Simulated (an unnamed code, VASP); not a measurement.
Re2Te: VASP beside the unnamed code

The input INCAR:

```
SYSTEM = Re2Te
ALGO     = Normal         ! electronic algorithm
EDIFF    = 1E-6           ! SCF threshold, eV
ENCUT    = 600            ! plane-wave cutoff, eV
GGA      = PE             ! functional
GGA_COMPAT= .False.      
ISIF     = 2              ! what is computed and relaxed
ISMEAR   = 0              ! smearing method
LASPH    = .True.         ! aspherical terms in the spheres
LCHARG   = .False.        ! write CHGCAR
LREAL    = .False.        ! projectors in reciprocal space
LWAVE    = .False.        ! write WAVECAR
NBANDS   = 17             ! bands
NELM     = 120            ! most SCF steps
PREC     = Accurate       ! precision mode
SIGMA    = 0.1            ! smearing width, eV
```

Contents of KPOINTS:

```
k-points
0
Gamma
  6 6 6
  0 0 0
```

The input POSCAR:

```
Re2Te
1.0
    0.0000000000      3.1126162379      3.1126162379
    3.1126162379      0.0000000000      3.1126162379
    3.1126162379      3.1126162379      0.0000000000
Re Te
2 1
Direct
    0.2500000000      0.2500000000      0.2500000000
    0.7500000000      0.7500000000      0.7500000000
    0.0000000000      0.0000000000      0.0000000000
```

Input for the unnamed code:

```yaml
crystal:
  lattice:
    - [0.0, 3.1126162379, 3.1126162379]
    - [3.1126162379, 0.0, 3.1126162379]
    - [3.1126162379, 3.1126162379, 0.0]
  atoms:
    - { symbol: Re, position: [0.25, 0.25, 0.25] }
    - { symbol: Re, position: [0.75, 0.75, 0.75] }
    - { symbol: Te, position: [0.0, 0.0, 0.0] }
basis:
  ecutwfc: 420
kpoints:
  mp_grid: { grid: [6, 6, 6] }
hamiltonian:
  xc: pbe
scf:
  occupations: { method: gaussian, width: 0.1 }
  lower_state_search: "off"
output:
  forces: true
  stress: true
  eigenvalues: true
```

Alike in both runs: task single point; functional PBE; k mesh 6 × 6 × 6; occupations gaussian, width 0.1 eV; no spin polarisation.

|  | VASP | unnamed code |
| --- | --- | --- |
| version | VASP 6.6.1 | unnamed code |
| potentials or method | VASP PAW PBE potentials, release 64 (Re, Te) | scalar-relativistic, plane waves, PAW |
| plane-wave cutoff (eV) | 600 | 420 |
| valence electrons in the cell | 20 | 46 |

```tsv
	VASP	unnamed code	unnamed code less VASP
gap on the k mesh at the Fermi level (eV)	none	none	-
pressure (GPa)	-8.4	-8.4	-0.01
```

A gap of «none» marks a metal or a gap that the smearing closes. VASP's potentials hold 20 valence electrons a cell and the unnamed code's 46, so a difference there can come from the potentials and not from the codes.

Spin-orbit coupling is off throughout.

How long it took:

- unnamed code: 1 s of wall time on 1 thread of an Intel Xeon 6975P-C (Granite Rapids), started by `dft run input.yaml --threads 1 --pin off --max-ram 2560MiB --backend cpu --events-out ev --progress --plain --runs-dir out`.

Each time is that of a single run on a shared host, so it is rough. A time includes anything else that the run computed. The unnamed code was a development build. These times show the scale of the cost.
